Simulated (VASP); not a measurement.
## CaCdO4: single point with r2SCAN

The system is CaCdO4.

```
Ca Cd O
1.0
     5.24596    0.00284   -0.00191
     0.00331    6.11057    0.00668
    -0.14217    0.00570    5.27912
Ca Cd O
2 2 8
Cartesian
  5.1610 1.0234 1.3088
  -0.0627 4.9850 3.9417
  2.4967 1.8780 4.0135
  2.5705 4.2678 1.2767
  1.1841 2.3590 1.9839
  3.9443 2.2914 0.6454
  3.9024 3.8254 3.2687
  1.1757 3.8643 4.6597
  0.8730 0.5718 4.9464
  4.0615 0.5670 2.8246
  4.2317 5.5241 0.2863
  0.9368 5.5662 2.4343
```

- Program: VASP 6.6.1
- Task: single point
- Functional: r2SCAN
- Potentials or basis: VASP PAW PBE potentials, release 64 (Ca_sv, Cd, O)
- Cutoff: 520 eV
- k mesh: 4 × 3 × 4, shifted
- Occupations: fermi-dirac, width 0.1 eV
- Spin: no spin polarisation
- Dipole correction: no
- Further INCAR settings: ALGO = Normal; EDIFF = 1e-06; NBANDS = 58

The pressure is 14.4 GPa. The largest force is 7.778 eV/Å and the band gap on the k mesh is zero (bands 46 and 47 overlap by 0.13 eV).

Forces in eV/Å, atoms in the order of the input:
```
Ca   2.326 -2.430 -0.460
Ca  -2.227  4.398  0.982
Cd   0.040  0.629 -0.319
Cd   0.093 -0.632  0.267
O    3.371  2.907  1.770
O   -4.386  3.858 -2.309
O   -4.900 -3.974 -2.546
O    5.512 -4.556  3.060
O    2.221  0.428 -1.695
O   -3.074 -0.418  3.374
O   -2.507 -0.687  1.443
O    3.531  0.478 -3.566
```

Stress tensor (GPa, compression positive):
```
15.65  0.22 -0.31
 0.22 12.36 -1.88
-0.31 -1.88 15.05
```

Levels at points of the mesh, in eV from the Fermi level:
| k point | band 42 | band 43 | band 44 | band 45 | band 46 | band 47 | band 48 | band 49 | band 50 | band 51 |
| --- | --- | --- | --- | --- | --- | --- | --- | --- | --- | --- |
| (0.00, 0.00, 0.12) | -0.37 | -0.31 | -0.18 | -0.13 | -0.01 | 0.07 | 0.12 | 0.16 | 0.40 | 4.81 |

Run time: 28 min on 1 thread of Intel(R) Xeon(R) Platinum 8259CL CPU @ 2.50GHz (Skylake/Cascade Lake) (shared host), peak memory 0.4 GiB.

Caveat: the cell stands under pressure; semilocal functionals underestimate gaps, and a narrow one can read as zero; the PAW data sets were made with another functional, which shifts forces and pressure a little.
